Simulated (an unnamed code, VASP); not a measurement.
**Two plane-wave programs on TlAuS2**

```
S Au Tl
1.0
     1.72961    2.99577    0.00000
    -1.72961    2.99577    0.00000
     0.00000    0.00000   16.15277
S Au Tl
4 2 2
Cartesian
  0.0000 0.0000 2.5198
  0.0000 0.0000 10.5962
  0.0000 0.0000 5.5566
  0.0000 0.0000 13.6329
  0.0000 0.0000 8.0764
  0.0000 0.0000 0.0000
  -0.0002 1.9973 4.0382
  -0.0002 3.9943 12.1146
```

Alike in both runs: task single point; functional PBE0; k mesh 4 × 4 × 1; occupations fermi-dirac, width 0.0378 eV; no spin polarisation.

|  | VASP | unnamed code |
| --- | --- | --- |
| version | VASP 6.6.1 | unnamed code |
| potentials or method | VASP PAW PBE potentials, release 64 (S, Au, Tl_d) | PAW plane waves |
| plane-wave cutoff (eV) | 400 | 420 |
| valence electrons in the cell | 72 | 88 |

The unnamed code gave:

- pressure (GPa): 13.6
- traceless stress, the component that is largest in VASP (GPa): -14.59
- rms of the force components (eV/Å): 1.411

Q: Which values does VASP return?

A: Pressure (GPa): 13.3; traceless stress, the component that is largest in VASP (GPa): -14.63; rms of the force components (eV/Å): 1.415.

Atom by atom the forces differ by 0.021 eV/Å (rms over components). The functional is the same, so the differences come from potentials, cutoffs and numerics. VASP's potentials hold 72 valence electrons a cell and the unnamed code's 88, so a difference there can come from the potentials and not from the codes. The unnamed code's warnings: filled band counts differ across k points, stress exchange threshold loose, stress scf threshold loose, structure snapped to symmetry.

The k mesh is coarse, so the values compare programs but aren't converged. Spin-orbit coupling is off throughout.
